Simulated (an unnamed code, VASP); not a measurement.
**Si: VASP beside the unnamed code**

```
CELL_PARAMETERS angstrom
-3.25756 3.25756 1.88314
3.25756 -3.25756 1.88314
3.25756 3.25756 -1.88314
ATOMIC_POSITIONS crystal
Si 0.82120 0.17880 0.00000
Si 0.17880 0.82120 0.00000
Si 0.82120 0.82120 0.64240
Si 0.17880 0.17880 0.35760
```

Change from the starting cell: volume scaled by 0.94.

Alike in both runs: task single point; functional PBEsol; k mesh 8 × 8 × 8; occupations fermi-dirac, width 0.05 eV; no spin polarisation.

```csv
,VASP,unnamed code
version,VASP 6.6.1,unnamed code
potentials or method,"VASP PAW PBE potentials, release 64 (Si), cutoff 520 eV","all-electron LAPW, scalar-relativistic"
```

The unnamed code gave:

```
gap on the k mesh at the Fermi level (eV)                     : 0.02
least direct gap on the mesh (eV)                             : 0.21
pressure (GPa)                                                : 5.6
traceless stress, the component that is largest in VASP (GPa) : 0.18
rms of the force components (eV/Å)                            : 0.046
```

**Question.** Which values does VASP return?

**Answer.** gap on the k mesh at the Fermi level (eV): 0.01; least direct gap on the mesh (eV): 0.20; pressure (GPa): 5.8; traceless stress, the component that is largest in VASP (GPa): 0.18; rms of the force components (eV/Å): 0.047.

VASP's potentials were made for PBE, not for PBEsol. Atom by atom the forces differ by 0.002 eV/Å (rms over components). The unnamed code ran all-electron here, and VASP with PAW potentials.

How long it took:

|  | VASP | unnamed code |
| --- | --- | --- |
| wall time | not given | 5.9 s |
| run on | 1 core | 2 threads |
| processor | Intel Xeon Platinum 8488C (Sapphire Rapids) | Intel Xeon 6975P-C (Granite Rapids) |
| launch command | `mpirun -np 1 vasp_std > vasp.out` | `dft run input.yaml --threads 2 --pin off --max-ram 8192MiB --backend cpu --events-out ev --progress --plain --runs-dir out` |

Each run was timed once on a host shared with other jobs, which can slow it. A run may also have computed things that aren't shown. The unnamed code was a development build.
